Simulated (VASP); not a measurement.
Runs of VASP 6.6.1 on EuBi. The structure is that of space group F-43m (No. 216), or close to it. The cells are those of the table. 

```csv
cell,gap on the mesh (eV),pressure (GPa),moment (μB)
"a = 4.907 Å, angles 60.0°, 2 atoms",none,(b),6.05
"a = 5.162 Å, angles 60.0°, 2 atoms",none,0.9,6.00
"a = 5.150 Å, angles 60.0°, 2 atoms",none,(a),6.00
"a = 4.971 Å, angles 60.0°, 2 atoms",none,4.3,6.01
```

Alike in all rows: task single point; level PBE; potentials or basis VASP PAW PBE potentials, release 64 (Eu, Bi_d); spin collinear, ferromagnetic start; k mesh 8 × 8 × 8; cutoff (eV) 520; smearing gaussian 0.05 eV.

Q: Fill in the values left out.

A: (a) 1.1; (b) 5.8.

Caveats: spin-orbit coupling is left out, which moves the levels of the heavy elements; without U or exact exchange the f levels are misplaced, which can close gaps and shift moments and volumes.

A k mesh can miss the band edges, and the runs leave out spin-orbit coupling on Bi, Eu.

A gap of «none» marks levels without a gap at the run's occupations.

Time and hardware: 4 timed runs behind this (PBE single point; inputs of 2 atoms) took 6.9 to 15 min of wall time each, on one MPI rank of Intel Xeon 6975P-C. Launch command: `mpirun -np 1 vasp_std > vasp.out`. The hosts were shared, so the times are rough.
